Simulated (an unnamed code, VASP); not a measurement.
# One calculation of Cd, two programs

File INCAR:

```
PREC = Accurate
ENCUT = 600
EDIFF = 1E-6
ISMEAR = -1
SIGMA = 0.05
LREAL = F
LASPH = T
NELM = 100
ALGO = Normal
ISIF = 3
LWAVE = F
LCHARG = F
GGA = PE
IBRION = 2
NSW = 60
EDIFFG = -0.005
```

The input KPOINTS:

```
Automatic mesh
0
Gamma
  12 12 12
```

POSCAR

```
Cd
1.0
    0.0000000000      3.0681618156      3.0681618156
    3.0681618156      0.0000000000      3.0681618156
    3.0681618156      3.0681618156      0.0000000000
Cd
2
Direct
   -0.1250000000     -0.1250000000     -0.1250000000
    0.1250000000      0.1250000000      0.1250000000
```

Input for the unnamed code:

```yaml
crystal:
  lattice:
    - [0.0, 3.0681618156, 3.0681618156]
    - [3.0681618156, 0.0, 3.0681618156]
    - [3.0681618156, 3.0681618156, 0.0]
  atoms:
    - { symbol: Cd, position: [-0.125, -0.125, -0.125] }
    - { symbol: Cd, position: [0.125, 0.125, 0.125] }
kpoints:
  mp_grid: { grid: [12, 12, 12] }
scf:
  occupations: { method: fermi_dirac, width: 0.05 }
hamiltonian:
  xc: pbe
  pseudopotentials: { kind: paw }
output:
  forces: true
  stress: true
  write_density: true
  write_potential: true
  elf: true
  volumetric_format: npy
relax:
  f_tol: 0.005
  max_steps: 40
  cell: {}
```

Alike in both runs: task relaxation of cell and atoms; functional PBE; k mesh 12 × 12 × 12; occupations fermi-dirac, width 0.05 eV; no spin polarisation.

|  | VASP | unnamed code |
| --- | --- | --- |
| version | VASP 6.6.1 | unnamed code |
| potentials or method | VASP PAW PBE potentials, release 64 (Cd) | PAW with the unnamed code's default frozen-core files, scalar-relativistic |
| plane-wave cutoff (eV) | 600 | 420 |
| valence electrons in the cell | 24 | 40 |

|  | VASP | unnamed code | unnamed code less VASP |
| --- | --- | --- | --- |
| relaxed volume (Å³/atom) | 37.82 | 37.41 | -0.407 |
| relaxed length of the cell vector where the two differ most in proportion (Å) | 4.747 | 4.730 | -0.0171 |

VASP's potentials hold 24 valence electrons a cell and the unnamed code's 40, so a difference there can come from the potentials and not from the codes.

Noted on VASP's run: the volume moved by over 15 %.

How long it took:

- unnamed code: 22 s of wall time on 1 thread of an Intel Xeon Platinum 8488C (Sapphire Rapids), started by `dft run input.yaml --threads 1 --pin off --max-ram 3072MiB --backend cpu --events-out ev --progress --plain --runs-dir out`.

Each time is that of a single run on a shared host, so it is rough. The unnamed code's time covers its whole relaxation, of 8 steps. The unnamed code was a development build. These times show the scale of the cost.
